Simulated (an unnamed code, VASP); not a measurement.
# CdTeH2 in VASP and in the unnamed code

```
Cd Te H
1.0
     4.67955    0.00000    0.00000
    -2.33977    4.05261    0.00000
     0.00000    0.00000   18.52995
Cd Te H
1 1 2
Direct
  0.33333 0.66667 0.24447
  0.66667 0.33333 0.21587
  0.95373 0.04627 0.32056
  0.04627 0.95373 0.32056
```

Alike in both runs: task single point; functional PBE; dispersion D3(BJ); k mesh 6 × 6 × 1; occupations gaussian, width 0.05 eV; no spin polarisation.

|  | VASP | unnamed code |
| --- | --- | --- |
| version | VASP 6.6.1 | unnamed code |
| potentials or method | VASP PAW PBE potentials, release 64 (Cd, Te, H) | scalar-relativistic, plane waves, PAW |
| plane-wave cutoff (eV) | 400 | 420 |
| valence electrons in the cell | 20 | 38 |

The unnamed code gave:

* gap on the k mesh at the Fermi level (eV): 1.48
* least direct gap on the mesh (eV): 1.48
* rms of the force components (eV/Å): 0.130

**Question.** Estimate VASP's values.

**Answer.** gap on the k mesh at the Fermi level (eV): 1.47; least direct gap on the mesh (eV): 1.47; rms of the force components (eV/Å): 0.130.

Atom by atom the forces differ by 0.003 eV/Å (rms over components). VASP's potentials hold 20 valence electrons a cell and the unnamed code's 38, so a difference there can come from the potentials and not from the codes.

Neither program's run includes spin-orbit coupling.

Time and hardware:

|  | VASP | unnamed code |
| --- | --- | --- |
| wall time | not given | 11 s |
| run on | 1 core | 1 thread |
| processor | Intel Xeon 8481C | Intel Xeon Platinum 8259CL (Skylake/Cascade Lake) |
| launch command | `mpirun -np 1 vasp_std > vasp.out` | `dft run input.yaml --threads 1 --pin off --max-ram 3072MiB --backend cpu --events-out ev --progress --plain --runs-dir out` |

Each run was timed once on a host shared with other jobs, which can slow it. A run may also have computed things that aren't shown. The unnamed code was a development build.
